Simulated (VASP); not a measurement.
A run of VASP 6.6.1 is set up as follows.

The input INCAR:

```
SYSTEM = Hg
PREC     = Accurate       ! precision mode
ENCUT    = 520            ! plane-wave cutoff, eV
EDIFF    = 1E-6           ! SCF threshold, eV
ISMEAR   = -1             ! smearing method
SIGMA    = 0.08           ! smearing width, eV
LREAL    = .False.        ! projectors in reciprocal space
LASPH    = .True.         ! aspherical terms in the spheres
NELM     = 100            ! most SCF steps
ALGO     = Normal         ! electronic algorithm
ISIF     = 2              ! what is computed and relaxed
LWAVE    = .False.        ! write WAVECAR
LCHARG   = .False.        ! write CHGCAR
NBANDS   = 19             ! bands
```

The input KPOINTS:

```
regular mesh
0
Gamma
  16 16 9
  0 0 0
```

POSCAR

```
Hg
1.0
    2.6592698409      0.0000000000      0.0000000000
   -1.3296349205      2.3029952377      0.0000000000
    0.0000000000      0.0000000000      4.3990659184
Hg
2
Direct
    0.3333333333      0.6666666667      0.2500000000
    0.6666666667      0.3333333333      0.7500000000
```

Potentials or basis: VASP PAW LDA potentials, release 64 (Hg).

The run is started by

```sh
$ cat potpaw_LDA.64/Hg/POTCAR > POTCAR
$ mpirun -np 1 vasp_std > vasp.out
```

(1) Predict the band gap on the k mesh.

(2) Predict the pressure.

Answers

(1) zero (bands 12 and 13 overlap by 1.77 eV).

(2) 138.9 GPa.

Caveat: the cell stands under pressure; spin-orbit coupling is left out, which moves the levels of the heavy elements.

Time and hardware: the LDA single point behind this (2 atoms in its input) took 42 s of wall time on one MPI rank of Intel Xeon 8481C. The host was shared with other jobs, which can slow a run.
